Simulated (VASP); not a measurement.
A run of VASP 6.6.1 is set up as follows.

Contents of INCAR:

```
SYSTEM = TlCl
PREC = Accurate
ENCUT = 500
EDIFF = 1E-6
ISMEAR = 0
SIGMA = 0.02
LREAL = .FALSE.
LASPH = .TRUE.
NELM = 120
ALGO = Normal
ISIF = 2
LWAVE = .FALSE.
LCHARG = .FALSE.
GGA = PE
NBANDS = 17
GGA_COMPAT = .FALSE.
```

KPOINTS

```
Automatic mesh
0
G
  8 8 8
  0 0 0
```

File POSCAR:

```
TlCl
1.0
    3.9557570707      0.0000000000      0.0000000000
    0.0000000000      3.9557570707      0.0000000000
    0.0000000000      0.0000000000      3.9557570707
Tl Cl
1 1
Direct
    0.0000000000      0.0000000000      0.0000000000
    0.5000000000      0.5000000000      0.5000000000
```

Potentials or basis: VASP PAW PBE potentials, release 64 (Tl_d, Cl).

Command:

```bash
$ cat potpaw_PBE.64/Tl_d/POTCAR potpaw_PBE.64/Cl/POTCAR > POTCAR
$ mpirun -np 1 vasp_std > vasp.out
```

(1) Estimate the pressure.

(2) Predict the band gap on the k mesh.

Answers

(1) -0.9 GPa.

(2) 2.30 eV.

Caveat: the cell differs from its parent crystal (I replaced by Cl, lengths x 0.922, strained); spin-orbit coupling is left out, which moves the levels of the heavy elements.

The PBE single point behind this (2 atoms in its input) needed 52 s on one MPI rank of Intel Xeon 8259CL. The host was shared with other jobs, which can slow a run.
